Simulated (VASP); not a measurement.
Runs of VASP 6.6.1 on BaTiO3. The structure is that of space group P4mm (No. 99), or close to it. The cells are those of the table. 

```tsv
cell	gap on the mesh (eV)	pressure (GPa)	largest force (eV/Å)
a = 3.913, b = 3.913, c = 4.112 Å, 5 atoms	2.28	(b)	0.28
a = 3.913, b = 3.913, c = 4.236 Å, 5 atoms	(c)	2.6	0.49
a = 3.972, b = 3.972, c = 4.051 Å, 5 atoms	2.25	4.8	0.62
a = 3.972, b = 3.972, c = 3.989 Å, 5 atoms	2.29	8.0	1.15
a = 3.853, b = 3.853, c = 4.236 Å, 5 atoms	2.26	(a)	0.49
```

Alike in all rows: task single point; level r2SCAN; potentials or basis VASP PAW PBE potentials, release 64 (Ba_sv, Ti_sv, O); no spin polarisation; k mesh 8 × 8 × 8; cutoff (eV) 520; smearing gaussian 0.05 eV.

Question: Fill in the values left out.

Answer: (a) 9.1; (b) 7.9; (c) 2.20.

Caveats: the PAW data sets were made with another functional, which shifts forces and pressure a little; spin-orbit coupling is left out, which moves the levels of the heavy elements; the cell stands under pressure (at least some runs); the stress differs along the axes, from -3 to 5 GPa (at least some runs); the stress differs along the axes, from 6 to 13 GPa (at least some runs); the stress differs along the axes, from 0 to 14 GPa (at least some runs).

A k mesh can miss the band edges, and the runs leave out spin-orbit coupling on Ba.

Time and hardware: 5 timed runs behind this (r2SCAN single point; inputs of 5 atoms) took 7 to 10 min of wall time each (median 8.2 min), on one MPI rank of virtual AMD Turin. Launch command: `mpirun -np 1 vasp_std > vasp.out`. The hosts were shared with other jobs.
